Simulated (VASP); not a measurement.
# CaSe (F-43m) in VASP: further runs, part 2 of 2

VASP 6.6.1.

### Step 4. Single point, PBEsol

INCAR reads:

```
ALGO = Normal
EDIFF = 1E-6
ENCUT = 520
GGA = PS
ISIF = 2
ISMEAR = 0
LASPH = True
LCHARG = True
LELF = True
LREAL = False
LVHAR = True
LWAVE = False
NBANDS = 33
NELM = 100
PREC = Accurate
SIGMA = 0.02
```

KPOINTS reads:

```
k-points
0
Gamma
  6 6 6
```

POSCAR reads:

```
CaSe
1.0
    0.0000000000      3.2511157869     -3.2511157869
   -6.5022315738      0.0000000000      0.0000000000
    3.2511157869      3.2511157869      6.5022315738
Ca Se
3 3
Direct
    0.0000000000      0.0000000000      0.0000000000
    0.6666666667      0.6666666667      0.3333333333
    0.3333333333      0.3333333333      0.6666666667
    0.1666666667      0.9166666667      0.3333333333
    0.8333333333      0.5833333333      0.6666666667
    0.5000000000      0.2500000000      0.0000000000
```

Potentials or basis: VASP PAW PBE potentials, release 64 (Ca_sv, Se).

Run with:

```bash
$ cat potpaw_PBE.64/Ca_sv/POTCAR potpaw_PBE.64/Se/POTCAR > POTCAR
$ mpirun -np 1 vasp_std > vasp.out
```

OUTCAR:

```text
EDIFF = 1E-6
   ENCUT = 520
   GGA = PS
   ISIF = 2
   ISMEAR = 0
   LASPH = True
   LREAL = False
   NELM = 100
   PREC = Accurate

 ion  position               nearest neighbor table
   1  0.000  0.000  0.000-   4 2.82   5 2.82   6 2.82   6 2.82
   2  0.667  0.667  0.333-   4 2.82   6 2.82   4 2.82   5 2.82
   3  0.333  0.333  0.667-   6 2.82   5 2.82   4 2.82   5 2.82
   4  0.167  0.917  0.333-   1 2.82   2 2.82   3 2.82   2 2.82
   5  0.833  0.583  0.667-   1 2.82   3 2.82   3 2.82   2 2.82
   6  0.500  0.250  0.000-   3 2.82   2 2.82   1 2.82   1 2.82

  LATTYP: Found a body centered orthorhombic cell.
 ALAT       =     4.5977720387
 B/A-ratio  =     1.4142135624
 C/A-ratio  =     3.0000000000

  Lattice vectors:

 A1 = (  -3.2511157869,  -3.2511157869,  -6.5022315738)
 A2 = (   3.2511157869,  -6.5022315738,  -3.2511157869)
 A3 = (  -3.2511157869,   3.2511157869,   6.5022315738)

Analysis of symmetry for initial positions (statically):
=====================================================================
 Subroutine PRICEL returns following result:

  LATTYP: Found a face centered cubic cell.
 ALAT       =     6.5022315728

  Lattice vectors:

 A1 = (   0.0000000010,   3.2511157869,  -3.2511157859)
 A2 = (  -3.2511157866,   0.0000000000,  -3.2511157866)
 A3 = (  -3.2511157862,   3.2511157869,   0.0000000007)

   3 primitive cells build up your supercell.

 Routine SETGRP: Setting up the symmetry group for a
 body centered orthorhombic supercell.

 Subroutine GETGRP returns: Found  4 space group operations
 (whereof  4 operations were pure point group operations)
 out of a pool of  8 trial point group operations.

The static configuration has the point symmetry C_2v.

Analysis of symmetry for dynamics (positions and initial velocities):
=====================================================================
 Subroutine PRICEL returns following result:

  LATTYP: Found a face centered cubic cell.
 ALAT       =     6.5022315728

  Lattice vectors:

 A1 = (   0.0000000010,   3.2511157869,  -3.2511157859)
 A2 = (  -3.2511157866,   0.0000000000,  -3.2511157866)
 A3 = (  -3.2511157862,   3.2511157869,   0.0000000007)

   3 primitive cells build up your supercell.

 Routine SETGRP: Setting up the symmetry group for a
 body centered orthorhombic supercell.

 Subroutine GETGRP returns: Found  4 space group operations
 (whereof  4 operations were pure point group operations)
 out of a pool of  8 trial point group operations.

The dynamic configuration has the point symmetry C_2v.

 Subroutine INISYM returns: Found  4 space group operations
 (whereof  4 operations are pure point group operations),
 and found     3 'primitive' translations

----------------------------------------------------------------------------------------

                                     Primitive cell

  volume of cell :      68.7270

  direct lattice vectors                    reciprocal lattice vectors
[... 39 lines left out ...]

 Found     46 irreducible k-points:

 Following reciprocal coordinates:
            Coordinates               Weight
  0.000000  0.000000  0.000000      1.000000
  0.166667  0.000000  0.000000      4.000000
  0.333333  0.000000  0.000000      4.000000
  0.500000  0.000000  0.000000      2.000000
  0.000000  0.166667  0.000000      4.000000
  0.166667  0.166667  0.000000      8.000000
[... 16 lines left out ...]
  0.333333  0.000000  0.166667      4.000000
  0.500000  0.000000  0.166667      4.000000
 [... further k-points ...]
   k-points           NKPTS =     46   k-points in BZ     NKDIM =     46   number of bands    NBANDS=     33
   number of dos      NEDOS =    301   number of ions     NIONS =      6
   total plane-waves  NPLWV = 103680
   dimension x,y,z NGX =    36 NGY =   48 NGZ =   60
   dimension x,y,z NGXF=    72 NGYF=   96 NGZF=  120
   ions per type =               3   3
   NGX,Y,Z   is equivalent  to a cutoff of  13.02, 12.27, 12.53 a.u.
   NGXF,Y,Z  is equivalent  to a cutoff of  26.03, 24.54, 25.05 a.u.
 SYSTEM =  unknown system
   PREC   = accura    normal or accurate (medium, high low for compatibility)
   ISTART =      0    job   : 0-new  1-cont  2-samecut
   ICHARG =      2    charge: 1-file 2-atom 10-const
   ISPIN  =      1    spin polarized calculation?
   LNONCOLLINEAR =      F non collinear calculations
   LSORBIT =      F    spin-orbit coupling
   LASPH  =      T    aspherical Exc in radial PAW
   ENCUT  =  520.0 eV  38.22 Ry    6.18 a.u.   8.55 12.09 14.81*2*pi/ulx,y,z
   NELM   =    100;   NELMIN=  2; NELMDL= -5     # of ELM steps
   EDIFF  = 0.1E-05   stopping-criterion for ELM
   LREAL  =      F    real-space projection
   EDIFFG = 0.1E-04   stopping-criterion for IOM
   NSW    =      0    number of steps for IOM
   IBRION =     -1    ionic relax: 0-MD 1-quasi-New 2-CG
   NFREE  =      0    steps in history (QN), initial steepest desc. (CG)
   ISIF   =      2    stress and relaxation
   ISYM   =      2    0-nonsym 1-usesym 2-fastsym
   POTIM  = 0.5000    time-step for ionic-motion
   TEBEG  =    0.0;   TEEND  =   0.0 temperature during run
   PSTRESS=    0.0 pullay stress
   NELECT =      48.0000    total number of electrons
   NUPDOWN=      -1.0000    fix difference up-down
   EMIN   =  10.00;   EMAX   =-10.00  energy-range for DOS
   EFERMI =   0.00;   METHOD = LEGACY
   ISMEAR =     0;   SIGMA  =   0.02  broadening in eV -4-tet -1-fermi 0-gaus
   EFERMI_NEDOS =   21; number of points for ismear=-14 and -15
   IALGO  =     38    algorithm
   IMIX   =      4    mixing-type and parameters
     AMIX     =   0.40;   BMIX     =  1.00
     AMIX_MAG =   1.60;   BMIX_MAG =  1.00
  volume/ion in A,a.u.               =      34.36       231.90
  Fermi-wavevector in a.u.,A,eV,Ry     =   1.007100  1.903142 13.799701  1.014249
  Thomas-Fermi vector in A             =   2.139883
   LORBIT       =      0    0 simple, 1 ext, 2 COOP (PROOUT), +10 PAW based schemes
   GGA     = PS    functional components
   LHFCALC =     F    Hartree Fock is set to
   AEXX    =    0.0000 exact exchange contribution
   IVDW    =     0    specifies the selected vdW correction
   LEPSILON=     F    determine dielectric tensor
   LRPA    =     F    only Hartree local field effects (RPA)
 non-spin polarized calculation
 Gauss-broadening in eV      SIGMA  =   0.02
  energy-cutoff  :      520.00
  volume of cell :      206.18
 maximum number of plane-waves:      5614
 NGX is ok and might be reduce to    36
   NGX = 17   NGY = 25   NGZ = 29

 number of electron      48.0000012 magnetization

 Free energy of the ion-electron system (eV)
  ---------------------------------------------------
  ext. energy  EPLUGINS =         0.00000000
  ---------------------------------------------------
  free energy    TOTEN  =       -28.28312674 eV

  energy without entropy =      -28.28312674  energy(sigma->0) =      -28.28312674

 E-fermi :  -0.0850     XC(G=0):  -7.9024

 val. band max:       -0.3051491274   @ k =   0.0000   0.0000   0.1667
 cond. band min:       2.8260044165   @ k =   0.0000   0.0000   0.0000
 fundamental gap:      3.1311535440
 Fermi energy:        -0.0850096137

 k-point     1 :       0.0000    0.0000    0.0000
  band No.  band energies     occupation
      1     -39.0577      2.00000
      2     -39.0550      2.00000
      3     -39.0550      2.00000
      4     -20.2095      2.00000
      5     -20.2095      2.00000
      6     -20.1846      2.00000
[... 853 lines left out ...]
     32       5.6815      0.00000
     33       5.8513      0.00000

 [... further k-points ...]

------------------------ aborting loop because EDIFF is reached ----------------------------------------

  FORCE on cell =-STRESS in cart. coord.  units (eV):
  Direction    XX          YY          ZZ          XY          YZ          ZX
  --------------------------------------------------------------------------------------
  -------------------------------------------------------------------------------------
  Total        0.1626764      0.1632497      0.1632497     -0.0000000     -0.0002989      0.0000000
  in kB        1.2641147      1.2685699      1.2685699     -0.0000000     -0.0023224      0.0000000
  external PRESSURE =       1.2670849 kB  Pullay stress =       0.0000000 kB

 VOLUME and BASIS-vectors are now :
 -----------------------------------------------------------------------------
  energy-cutoff  :      520.00
  volume of cell :      206.18
      direct lattice vectors                 reciprocal lattice vectors
     0.000000000  3.251115787 -3.251115787     0.000000000  0.205057805 -0.102528902
    -6.502231574  0.000000000  0.000000000    -0.153793354  0.051264451  0.051264451
     3.251115787  3.251115787  6.502231574     0.000000000  0.102528902  0.102528902

 POSITION                                       TOTAL-FORCE (eV/Angst)
 -----------------------------------------------------------------------------------
      0.00000      0.00000      0.00000        -0.000018     -0.000000     -0.000000
     -3.25112      3.25112     -0.00000        -0.000018      0.000000      0.000000
      0.00000      3.25112      3.25112        -0.000018     -0.000000     -0.000000
     -4.87667      1.62556      1.62556         0.000018      0.000000      0.000000
     -1.62556      4.87667      1.62556         0.000018     -0.000000      0.000000
     -1.62556      1.62556     -1.62556         0.000018     -0.000000     -0.000000
 -----------------------------------------------------------------------------------
    total drift:                               -0.000033      0.000001     -0.000001

  FREE ENERGIE OF THE ION-ELECTRON SYSTEM (eV)
  ---------------------------------------------------
  free  energy   TOTEN  =       -28.2831267358 eV

  energy  without entropy=      -28.2831267358  energy(sigma->0) =      -28.28312674
```

OSZICAR:

```text
N       E                     dE             d eps       ncg     rms          rms(c)
DAV:   1     0.420561791460E+03    0.42056E+03   -0.21675E+04  3052   0.129E+03
DAV:   2    -0.312720390325E+00   -0.42087E+03   -0.40713E+03  3841   0.348E+02
DAV:   3    -0.278517008951E+02   -0.27539E+02   -0.27385E+02  4630   0.754E+01
DAV:   4    -0.295690346132E+02   -0.17173E+01   -0.17141E+01  5600   0.172E+01
DAV:   5    -0.295938928499E+02   -0.24858E-01   -0.24853E-01  4103   0.195E+00    0.757E+00
DAV:   6    -0.284204069863E+02    0.11735E+01   -0.22558E+00  3936   0.429E+00    0.449E+00
DAV:   7    -0.282660592104E+02    0.15435E+00   -0.89740E-01  4228   0.325E+00    0.158E+00
DAV:   8    -0.282790799110E+02   -0.13021E-01   -0.14056E-01  4110   0.173E+00    0.319E-01
DAV:   9    -0.282800526417E+02   -0.97273E-03   -0.11316E-02  3693   0.478E-01    0.192E-01
DAV:  10    -0.282831109496E+02   -0.30583E-02   -0.49185E-03  3980   0.318E-01    0.571E-02
DAV:  11    -0.282831121907E+02   -0.12412E-05   -0.73481E-04  4290   0.149E-01    0.186E-02
DAV:  12    -0.282831213486E+02   -0.91579E-05   -0.43263E-05  4712   0.306E-02    0.914E-03
DAV:  13    -0.282831252507E+02   -0.39020E-05   -0.10525E-05  4010   0.117E-02    0.244E-03
DAV:  14    -0.282831267596E+02   -0.15089E-05   -0.24599E-06  3147   0.694E-03    0.121E-03
DAV:  15    -0.282831267358E+02    0.23718E-07   -0.14230E-07  2593   0.193E-03
   1 F= -.28283127E+02 E0= -.28283127E+02  d E =-.256262E-56
```

Run time: 3.7 min. Hardware: 1 thread of Intel Xeon Platinum 8488C (Sapphire Rapids), shared host; peak memory 0.47 GiB.

What came out:

```yaml
Free_energy: -28.2831 eV
Pressure: 0.1 GPa
Band_gap_on_the_k_mesh: 3.13 eV
```

Levels at points of the mesh, in eV from the valence-band top:
```csv
k point,band 22,band 23,band 24,band 25,band 26,band 27
"(0.00, 0.00, 0.00)",-0.11,-0.01,-0.01,3.13,4.00,4.00
"(0.50, 0.00, 0.00)",-0.04,-0.03,-0.03,3.44,4.17,4.17
"(0.00, 0.50, 0.00)",-0.07,-0.02,-0.02,4.46,4.46,5.08
"(0.50, 0.50, 0.00)",-0.05,-0.02,-0.02,3.98,3.98,5.05
"(0.00, 0.00, 0.50)",-0.03,-0.03,-0.03,3.44,4.78,4.78
```

Caveat: the PAW data sets were made with another functional, which shifts forces and pressure a little.

### Step 5. Overview

```csv
task,cell,cutoff (eV),gap on the mesh (eV),pressure (GPa)
single point,"a = 4.598 Å, angles 60.0°, 2 atoms",520,3.14,0.1
relaxation of cell and atoms,"relaxed from a = 4.573 Å, angles 60.0°, 2 atoms",600,3.13,0.0
single point,"a = 4.598, b = 6.502, c = 7.964 Å, angles 114.1, 106.8, 90.0°, 6 atoms",520,3.13,0.1
```

Alike in all rows: level PBEsol; potentials or basis VASP PAW PBE potentials, release 64 (Ca_sv, Se); no spin polarisation; k mesh 6 × 6 × 6; smearing gaussian 0.02 eV.

Caveats: the PAW data sets were made with another functional, which shifts forces and pressure a little.

Absolute energies hang on the potentials; compare differences alone.
